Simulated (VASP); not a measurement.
# CuI (P6_3mc) in VASP: single point with PBE

Aim: the single point of CuI with PBE.

All numbers are computed with VASP 6.6.1; they aren't measurements. Logs are shortened: lines on timing, memory, paths and dates and some standing lists are left out, and cuts for length are marked.

### 1 The cell of the first run

The structure is hexagonal, space group P6_3mc (No. 186). The conventional cell has a = 4.310 Å, b = 4.310 Å, c = 7.090 Å, α = 90.00°, β = 90.00°, γ = 120.00°. Within 3.5 Å of Cu (site symmetry 3m) lie 4 I at 2.62 to 2.73 Å. Within 3.5 Å of I (site symmetry 3m) lie 4 Cu at 2.62 to 2.73 Å.

### 2 Single point, PBE, collinear spin

Input file INCAR:

```
PREC     = Accurate       # precision mode
ENCUT    = 520            # plane-wave cutoff, eV
EDIFF    = 1E-7           # SCF threshold, eV
ISMEAR   = 0              # smearing method
SIGMA    = 0.1            # smearing width, eV
LREAL    = False          # projectors in reciprocal space
LASPH    = True           # aspherical terms in the spheres
NELM     = 150            # most SCF steps
ALGO     = Fast           # electronic algorithm
ISIF     = 2              # what is computed and relaxed
LWAVE    = False          # write WAVECAR
LCHARG   = False          # write CHGCAR
ISPIN    = 2              # spin polarisation
MAGMOM   = 1 1 0 0        # initial moments
LORBIT   = 11             # projections on sites
LMAXMIX  = 4              # l up to which the mixer works
GGA      = PE             # functional
NBANDS   = 30             # bands
```

Input file KPOINTS:

```
regular mesh
0
Gamma
  6 6 4
```

Input file POSCAR:

```
CuI
1.0
    4.3100000000      0.0000000000      0.0000000000
   -2.1550000000      3.7325694903      0.0000000000
    0.0000000000      0.0000000000      7.0900000000
Cu I
2 2
Direct
    0.3333333333      0.6666666667      0.0000000000
    0.6666666667      0.3333333333      0.5000000000
    0.3333333333      0.6666666667      0.3850000000
    0.6666666667      0.3333333333      0.8850000000
```

Potentials or basis: VASP PAW PBE potentials, release 64 (Cu, I).

Run with:

```bash
$ cat potpaw_PBE.64/Cu/POTCAR potpaw_PBE.64/I/POTCAR > POTCAR
$ mpirun -np 1 vasp_std > vasp.out
```

OUTCAR:

```text
PREC = Accurate
   ENCUT = 520
   EDIFF = 1E-7
   ISMEAR = 0
   LREAL = False
   LASPH = True
   NELM = 150
   ISIF = 2
   ISPIN = 2
   LORBIT = 11
   GGA = PE

 ion  position               nearest neighbor table
   1  0.333  0.667  0.000-   4 2.62   4 2.62   4 2.62   3 2.73
   2  0.667  0.333  0.500-   3 2.62   3 2.62   3 2.62   4 2.73
   3  0.333  0.667  0.385-   2 2.62   2 2.62   2 2.62   1 2.73
   4  0.667  0.333  0.885-   1 2.62   1 2.62   1 2.62   2 2.73

  LATTYP: Found a hexagonal cell.
 ALAT       =     4.3100000000
 C/A-ratio  =     1.6450116009

  Lattice vectors:

 A1 = (   4.3100000000,   0.0000000000,   0.0000000000)
 A2 = (  -2.1550000000,   3.7325694903,   0.0000000000)
 A3 = (   0.0000000000,   0.0000000000,   7.0900000000)

Analysis of symmetry for initial positions (statically):
=====================================================================
 Subroutine PRICEL returns:
 Original cell was already a primitive cell.

 Routine SETGRP: Setting up the symmetry group for a
 hexagonal supercell.

 Subroutine GETGRP returns: Found 12 space group operations
 (whereof  6 operations were pure point group operations)
 out of a pool of 24 trial point group operations.

The static configuration has the point symmetry C_3v.
 The point group associated with its full space group is C_6v.

Analysis of symmetry for dynamics (positions and initial velocities):
=====================================================================
 Subroutine PRICEL returns:
 Original cell was already a primitive cell.

 Routine SETGRP: Setting up the symmetry group for a
 hexagonal supercell.

 Subroutine GETGRP returns: Found 12 space group operations
 (whereof  6 operations were pure point group operations)
 out of a pool of 24 trial point group operations.

The dynamic configuration has the point symmetry C_3v.
 The point group associated with its full space group is C_6v.

Analysis of structural, dynamic, and magnetic symmetry:
=====================================================================
 Subroutine PRICEL returns:
 Original cell was already a primitive cell.

 Routine SETGRP: Setting up the symmetry group for a
 hexagonal supercell.

 Subroutine GETGRP returns: Found 12 space group operations
 (whereof  6 operations were pure point group operations)
 out of a pool of 24 trial point group operations.

The overall configuration has the point symmetry C_3v.
 The point group associated with its full space group is C_6v.

 Subroutine INISYM returns: Found 12 space group operations
 (whereof  6 operations are pure point group operations),
 and found     1 'primitive' translations

----------------------------------------------------------------------------------------

                                     Primitive cell

  volume of cell :     114.0595

  direct lattice vectors                    reciprocal lattice vectors
     4.310000000  0.000000000  0.000000000     0.232018561  0.133955979  0.000000000
    -2.155000000  3.732569490  0.000000000     0.000000000  0.267911958  0.000000000
     0.000000000  0.000000000  7.090000000     0.000000000  0.000000000  0.141043724

  length of vectors
     4.310000000  4.310000000  7.090000000     0.267911958  0.267911958  0.141043724

  position of ions in fractional coordinates (direct lattice)
     0.333333333  0.666666667  0.000000000
     0.666666667  0.333333333  0.500000000
     0.333333333  0.666666667  0.385000000
     0.666666667  0.333333333  0.885000000

  ion indices of the primitive-cell ions
   primitive index   ion index
                 1           1
                 2           2
                 3           3
                 4           4

----------------------------------------------------------------------------------------

 KPOINTS: regular mesh

Automatic generation of k-mesh.
 Grid dimensions read from file:
 generate k-points for:    6    6    4

 Generating k-lattice:

  Cartesian coordinates                     Fractional coordinates (reciprocal lattice)
     0.038669760  0.022325996  0.000000000     0.166666667  0.000000000  0.000000000
     0.000000000  0.044651993  0.000000000     0.000000000  0.166666667  0.000000000
     0.000000000  0.000000000  0.035260931     0.000000000  0.000000000  0.250000000

  Length of vectors
     0.044651993  0.044651993  0.035260931

  Shift w.r.t. Gamma in fractional coordinates (k-lattice)
     0.000000000  0.000000000  0.000000000

 Subroutine IBZKPT returns following result:
 ===========================================

 Found     21 irreducible k-points:

 Following reciprocal coordinates:
            Coordinates               Weight
  0.000000  0.000000  0.000000      1.000000
  0.166667 -0.000000  0.000000      6.000000
  0.333333 -0.000000  0.000000      6.000000
  0.500000 -0.000000  0.000000      3.000000
  0.166667  0.166667  0.000000      6.000000
  0.333333  0.166667  0.000000     12.000000
[... 13 lines left out ...]
  0.333333  0.166667  0.500000     12.000000
  0.333333  0.333333  0.500000      2.000000
   k-points           NKPTS =     21   k-points in BZ     NKDIM =     21   number of bands    NBANDS=     30
   number of dos      NEDOS =    301   number of ions     NIONS =      4
   total plane-waves  NPLWV =  55296
   dimension x,y,z NGX =    32 NGY =   32 NGZ =   54
   dimension x,y,z NGXF=    64 NGYF=   64 NGZF=  108
   ions per type =               2   2
   NGX,Y,Z   is equivalent  to a cutoff of  12.34, 12.34, 12.66 a.u.
   NGXF,Y,Z  is equivalent  to a cutoff of  24.69, 24.69, 25.32 a.u.
 SYSTEM =  unknown system
   PREC   = accura    normal or accurate (medium, high low for compatibility)
   ISTART =      0    job   : 0-new  1-cont  2-samecut
   ICHARG =      2    charge: 1-file 2-atom 10-const
   ISPIN  =      2    spin polarized calculation?
   LNONCOLLINEAR =      F non collinear calculations
   LSORBIT =      F    spin-orbit coupling
   LASPH  =      T    aspherical Exc in radial PAW
   ENCUT  =  520.0 eV  38.22 Ry    6.18 a.u.   8.01  8.01 13.18*2*pi/ulx,y,z
   NELM   =    150;   NELMIN=  2; NELMDL= -5     # of ELM steps
   EDIFF  = 0.1E-06   stopping-criterion for ELM
   LREAL  =      F    real-space projection
   EDIFFG = 0.1E-05   stopping-criterion for IOM
   NSW    =      0    number of steps for IOM
   IBRION =     -1    ionic relax: 0-MD 1-quasi-New 2-CG
   NFREE  =      0    steps in history (QN), initial steepest desc. (CG)
   ISIF   =      2    stress and relaxation
   ISYM   =      2    0-nonsym 1-usesym 2-fastsym
   POTIM  = 0.5000    time-step for ionic-motion
   TEBEG  =    0.0;   TEEND  =   0.0 temperature during run
   PSTRESS=    0.0 pullay stress
   NELECT =      36.0000    total number of electrons
   NUPDOWN=      -1.0000    fix difference up-down
   EMIN   =  10.00;   EMAX   =-10.00  energy-range for DOS
   EFERMI =   0.00;   METHOD = LEGACY
   ISMEAR =     0;   SIGMA  =   0.10  broadening in eV -4-tet -1-fermi 0-gaus
   EFERMI_NEDOS =   21; number of points for ismear=-14 and -15
   IALGO  =     68    algorithm
   IMIX   =      4    mixing-type and parameters
     AMIX     =   0.40;   BMIX     =  1.00
     AMIX_MAG =   1.60;   BMIX_MAG =  1.00
  volume/ion in A,a.u.               =      28.51       192.43
  Fermi-wavevector in a.u.,A,eV,Ry     =   1.114633  2.106351 16.903967  1.242407
  Thomas-Fermi vector in A             =   2.251230
   LORBIT       =     11    0 simple, 1 ext, 2 COOP (PROOUT), +10 PAW based schemes
   GGA     = PE    functional components
   LHFCALC =     F    Hartree Fock is set to
   AEXX    =    0.0000 exact exchange contribution
   IVDW    =     0    specifies the selected vdW correction
   LEPSILON=     F    determine dielectric tensor
   LRPA    =     F    only Hartree local field effects (RPA)
 spin polarized calculation
 RMM-DIIS sequential band-by-band and
 Gauss-broadening in eV      SIGMA  =   0.10
  energy-cutoff  :      520.00
  volume of cell :      114.06
 maximum number of plane-waves:      3114
   NGX = 17   NGY = 17   NGZ = 27

 number of electron      36.0000007 magnetization       0.0036345

 number of electron      36.0000007 magnetization      -0.0001869

 Free energy of the ion-electron system (eV)
  ---------------------------------------------------
  ext. energy  EPLUGINS =         0.00000000
  ---------------------------------------------------
  free energy    TOTEN  =       -11.09655101 eV

  energy without entropy =      -11.09655101  energy(sigma->0) =      -11.09655101

 E-fermi :   4.6983     XC(G=0):  -8.8222

 val. band max:        4.2052036292   @ k =   0.0000   0.0000   0.0000
 cond. band min:       5.3276156415   @ k =   0.0000   0.0000   0.0000
 fundamental gap:      1.1224120123
 Fermi energy:         4.6982664156

 spin component 1

 k-point     1 :       0.0000    0.0000    0.0000
  band No.  band energies     occupation
      1      -9.7110      1.00000
      2      -9.2087      1.00000
      3      -1.1565      1.00000
      4       0.5593      1.00000
      5       0.5593      1.00000
      6       0.6076      1.00000
[... 682 lines left out ...]
     29      15.3760      0.00000
     30      15.3763      0.00000
 Fermi energy:         4.6982664156

 spin component 2

 k-point     1 :       0.0000    0.0000    0.0000
  band No.  band energies     occupation
      1      -9.7110      1.00000
      2      -9.2087      1.00000
      3      -1.1565      1.00000
      4       0.5592      1.00000
      5       0.5592      1.00000
      6       0.6076      1.00000
[... 682 lines left out ...]
     29      15.3759      0.00000
     30      15.3760      0.00000

------------------------ aborting loop because EDIFF is reached ----------------------------------------

  FORCE on cell =-STRESS in cart. coord.  units (eV):
  Direction    XX          YY          ZZ          XY          YZ          ZX
  --------------------------------------------------------------------------------------
  -------------------------------------------------------------------------------------
  Total       -0.0489057     -0.0489057     -0.6884188      0.0000000      0.0000000      0.0000000
  in kB       -0.6869716     -0.6869716     -9.6701207      0.0000000      0.0000000      0.0000000
  external PRESSURE =      -3.6813546 kB  Pullay stress =       0.0000000 kB

 VOLUME and BASIS-vectors are now :
 -----------------------------------------------------------------------------
  energy-cutoff  :      520.00
  volume of cell :      114.06
      direct lattice vectors                 reciprocal lattice vectors
     4.310000000  0.000000000  0.000000000     0.232018561  0.133955979  0.000000000
    -2.155000000  3.732569490  0.000000000     0.000000000  0.267911958  0.000000000
     0.000000000  0.000000000  7.090000000     0.000000000  0.000000000  0.141043724

 POSITION                                       TOTAL-FORCE (eV/Angst)
 -----------------------------------------------------------------------------------
     -0.00000      2.48838      0.00000         0.000000     -0.000000      0.148536
      2.15500      1.24419      3.54500        -0.000000     -0.000000      0.148536
     -0.00000      2.48838      2.72965         0.000000      0.000000     -0.148536
      2.15500      1.24419      6.27465         0.000000     -0.000000     -0.148536
 -----------------------------------------------------------------------------------
    total drift:                               -0.000000     -0.000000      0.000950

  FREE ENERGIE OF THE ION-ELECTRON SYSTEM (eV)
  ---------------------------------------------------
  free  energy   TOTEN  =       -11.0965510103 eV

  energy  without entropy=      -11.0965510103  energy(sigma->0) =      -11.09655101

 total charge

# of ion       s       p       d       tot
------------------------------------------
    1        0.320   0.249   9.337   9.905
    2        0.320   0.249   9.337   9.905
    3        1.493   2.757   0.050   4.300
    4        1.493   2.757   0.050   4.300
--------------------------------------------------
tot          3.627   6.011  18.773  28.412

 magnetization (x)

# of ion       s       p       d       tot
------------------------------------------
    1        0.000  -0.000   0.000   0.000
    2        0.000  -0.000   0.000   0.000
    3        0.000   0.000   0.000   0.000
    4        0.000   0.000   0.000   0.000
--------------------------------------------------
tot          0.000   0.000   0.000   0.000
```

Wall time 2.7 min (1 thread of Intel Xeon Platinum 8488C (Sapphire Rapids), shared host); peak memory 0.32 GiB.

What came out:

- Free energy: -11.0966 eV
- Pressure: -0.4 GPa
- Largest force: 0.149 eV/Å
- Band gap on the k mesh: 1.12 eV
- Net moment: 0.00 μB per cell
- Valence electrons inside the program's atomic spheres: Cu 9.90; I 4.30

Forces on the atoms (eV/Å):
```
Cu   0.000  0.000  0.149
Cu   0.000  0.000  0.149
I    0.000  0.000 -0.149
I    0.000  0.000 -0.149
```

Stress tensor (GPa, compression positive):
```
-0.07  0.00  0.00
 0.00 -0.07  0.00
 0.00  0.00 -0.97
```

Levels at points of the mesh, in eV from the valence-band top:
Spin up:
```tsv
k point	band 15	band 16	band 17	band 18	band 19	band 20	band 21	band 22
(0.00, 0.00, 0.00)	-0.60	-0.16	0.00	0.00	1.12	1.90	4.86	4.86
(0.50, 0.00, 0.00)	-1.50	-1.43	-0.92	-0.76	2.65	2.86	4.08	5.58
(0.00, 0.00, 0.50)	-0.32	-0.32	-0.32	-0.32	2.22	2.22	5.22	5.22
(0.50, 0.00, 0.50)	-1.11	-1.11	-1.10	-1.10	2.55	2.55	3.90	3.90
```
Spin down:
```tsv
k point	band 16	band 17	band 18	band 19	band 20	band 21
(0.00, 0.00, 0.00)	-0.16	0.00	0.00	1.12	1.90	4.86
(0.50, 0.00, 0.00)	-1.43	-0.92	-0.76	2.65	2.86	4.08
(0.00, 0.00, 0.50)	-0.32	-0.32	-0.32	2.22	2.22	5.22
(0.50, 0.00, 0.50)	-1.11	-1.10	-1.10	2.55	2.55	3.90
```

Caveat: spin-orbit coupling is left out, which moves the levels of the heavy elements.
